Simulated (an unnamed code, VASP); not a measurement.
Two plane-wave programs on NaCl

```
Na Cl
1.0
     3.45979   -0.03020   -0.03020
    -0.03020    3.45979   -0.03020
    -0.03020   -0.03020    3.45979
Na Cl
1 1
Cartesian
  0.0000 0.0000 0.0000
  1.6997 1.6997 1.6997
```

Change from the starting cell: epitaxial_111 strain +0.9%.

Alike in both runs: task single point; functional PBE; k mesh 8 × 8 × 8; occupations fermi-dirac, width 0.02 eV; no spin polarisation.

```csv
,VASP,unnamed code
version,VASP 6.6.1,unnamed code
potentials or method,"VASP PAW PBE potentials, release 64 (Na_pv, Cl)","plane waves, PAW"
plane-wave cutoff (eV),520,420
valence electrons in the cell,14,16
```

```tsv
	VASP	unnamed code	unnamed code less VASP
gap on the k mesh at the Fermi level (eV)	4.11	4.11	0.000
pressure (GPa)	1.1	1.2	+0.05
```

The functional is the same, so the differences come from potentials, cutoffs and numerics. VASP's potentials hold 14 valence electrons a cell and the unnamed code's 16, so a difference there can come from the potentials and not from the codes.

Time and hardware:

- unnamed code: 2.3 s of wall time on 4 threads (processor not recorded), started by `dft run input.yaml --threads 4 --pin off --max-ram 3686MiB --backend cpu --events-out ev --progress --plain --runs-dir out`.

Each time is that of a single run on a shared host, so it is rough. A run may also have computed things that aren't shown. The unnamed code was a development build. These times show the scale of the cost.
